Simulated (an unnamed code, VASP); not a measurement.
# Two plane-wave programs on ZrVB4

File INCAR:

```
  ALGO = Fast
  EDIFF = 1E-6
  EDIFFG = -0.005
  ENCUT = 600
  GGA = PE
  IBRION = 2
  ISIF = 3
  ISMEAR = 0
  LASPH = True
  LCHARG = False
  LREAL = False
  LWAVE = False
  NELM = 60
  NSW = 100
  PREC = Accurate
  SIGMA = 0.1
```

File KPOINTS:

```
k-points
0
Gamma
  12 12 6
```

File POSCAR:

```
ZrVB4
1.0
    3.0809897187      0.0000000000      0.0000000000
   -1.5404948594      2.6682153652      0.0000000000
    0.0000000000      0.0000000000      6.5964445881
Zr V B
1 1 4
Direct
    0.0000000000      0.0000000000      0.5000000000
    0.0000000000      0.0000000000      0.0000000000
    0.3333333333      0.6666666667      0.7725499320
    0.3333333333      0.6666666667      0.2274500680
    0.6666666667      0.3333333333      0.7725499320
    0.6666666667      0.3333333333      0.2274500680
```

Input for the unnamed code:

```yaml
crystal:
  lattice:
    - [3.0809897187, 0.0, 0.0]
    - [-1.5404948594, 2.6682153652, 0.0]
    - [0.0, 0.0, 6.5964445881]
  atoms:
    - { symbol: Zr, position: [0.0, 0.0, 0.5] }
    - { symbol: V, position: [0.0, 0.0, 0.0] }
    - { symbol: B, position: [0.3333333333, 0.6666666667, 0.772549932] }
    - { symbol: B, position: [0.3333333333, 0.6666666667, 0.227450068] }
    - { symbol: B, position: [0.6666666667, 0.3333333333, 0.772549932] }
    - { symbol: B, position: [0.6666666667, 0.3333333333, 0.227450068] }
basis:
  ecutwfc: 420
kpoints:
  mp_grid: { grid: [12, 12, 6] }
hamiltonian:
  xc: pbe
scf:
  occupations: { method: gaussian, width: 0.1 }
output:
  forces: true
  stress: true
  eigenvalues: true
relax:
  adjacent_minimum: "off"
  f_tol: 0.005
  max_steps: 80
  cell: { stress_tol: 0.05 }
```

Alike in both runs: task relaxation of cell and atoms; functional PBE; k mesh 12 × 12 × 6; occupations gaussian, width 0.1 eV; no spin polarisation.

|  | VASP | unnamed code |
| --- | --- | --- |
| version | VASP 6.6.1 | unnamed code |
| potentials or method | VASP PAW PBE potentials, release 64 (Zr_sv, V_sv, B) | scalar-relativistic, plane waves, PAW |
| plane-wave cutoff (eV) | 600 | 420 |
| valence electrons in the cell | 37 | 37 |

The unnamed code gave:

| Item | Value |
| --- | --- |
| gap on the k mesh at the Fermi level, each at its own relaxed structure (eV) | none |
| relaxed volume (Å³/atom) | 9.03 |
| relaxed length of the cell vector where the two differ most in proportion (Å) | 6.578 |

Problem. What did VASP give for the same quantities?

Solution. gap on the k mesh at the Fermi level, each at its own relaxed structure (eV): none; relaxed volume (Å³/atom): 9.04; relaxed length of the cell vector where the two differ most in proportion (Å): 6.580.

A gap of «none» marks a metal or a gap that the smearing closes.

Time and hardware:

- unnamed code: 15 s of wall time on 1 thread of an Intel Xeon 6975P-C (Granite Rapids), started by `dft run input.yaml --threads 1 --pin off --max-ram 3072MiB --backend cpu --events-out ev --progress --plain --runs-dir out`.

Each run was timed once on a shared host, so it is rough. The unnamed code's time covers its whole relaxation, of 5 steps. The unnamed code was a development build. These times show the scale of the cost.
